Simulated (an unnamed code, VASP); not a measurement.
This is a calculation of Li2S for the unnamed code.

File input.yaml:

```yaml
crystal:
  lattice:
    - [0.0, 2.8254088207, 2.8254088207]
    - [2.8254088207, 0.0, 2.8254088207]
    - [2.8254088207, 2.8254088207, 0.0]
  atoms:
    - { symbol: S, position: [0.0, 0.0, 0.0] }
    - { symbol: Li, position: [0.75, 0.75, 0.75] }
    - { symbol: Li, position: [0.25, 0.25, 0.25] }
kpoints:
  mp_grid: { grid: [8, 8, 8] }
scf:
  occupations: { method: fermi_dirac, width: 0.05 }
hamiltonian:
  xc: pbesol
  pseudopotentials: { kind: all_electron, lapw: { basis_error: 0.001 } }
output:
  forces: true
  stress: true
  eigenvalues: true
```

Potentials or basis: all-electron LAPW, scalar-relativistic.

Run with:

```console
$ dft run input.yaml --threads 2 --pin off --max-ram 8192MiB --backend cpu --events-out ev --progress --plain --runs-dir out
```

Task: Translate it to VASP 6.6.1. Potentials there: VASP PAW PBE potentials, release 64 (S, Li_sv).

Result: As run (the cutoff follows the program's own potentials):

File INCAR:

```
  PREC = Accurate
  ENCUT = 750
  EDIFF = 1E-6
  ISMEAR = -1
  SIGMA = 0.05
  LREAL = F
  LASPH = T
  NELM = 120
  ALGO = Normal
  ISIF = 2
  LWAVE = F
  LCHARG = F
  GGA = PS
  NBANDS = 13
  GGA_COMPAT = F
```

Contents of KPOINTS:

```
regular mesh
0
Gamma
  8 8 8
```

The input POSCAR:

```
Li2S
1.0
    0.0000000000      2.8254088207      2.8254088207
    2.8254088207      0.0000000000      2.8254088207
    2.8254088207      2.8254088207      0.0000000000
S Li
1 2
Direct
    0.0000000000      0.0000000000      0.0000000000
    0.7500000000      0.7500000000      0.7500000000
    0.2500000000      0.2500000000      0.2500000000
```

Potentials or basis: VASP PAW PBE potentials, release 64 (S, Li_sv).

Run with:

```sh
$ cat potpaw_PBE.64/S/POTCAR potpaw_PBE.64/Li_sv/POTCAR > POTCAR
$ mpirun -np 1 vasp_std > vasp.out
```

Both were run:

|  | VASP | unnamed code | unnamed code less VASP |
| --- | --- | --- | --- |
| gap on the k mesh at the Fermi level (eV) | 3.20 | 3.20 | +0.001 |
| least direct gap on the mesh (eV) | 4.23 | 4.22 | -0.003 |
| pressure (GPa) | 0.0 | 0.1 | +0.02 |

VASP's potentials were made for PBE, not for PBEsol. The unnamed code ran all-electron here, and VASP with PAW potentials.

Cost of the runs:

|  | unnamed code | VASP |
| --- | --- | --- |
| wall time | 2.7 s | not given |
| run on | 2 threads | 1 core |
| processor | Arm Neoverse N1 | Intel Xeon 6975P-C (Granite Rapids) |
| launch command | `dft run input.yaml --threads 2 --pin off --max-ram 8192MiB --backend cpu --events-out ev --progress --plain --runs-dir out` | `mpirun -np 1 vasp_std > vasp.out` |

Each run was timed once on a host shared with other jobs, which can slow it. A run may also have computed things that aren't shown. The unnamed code was a development build.
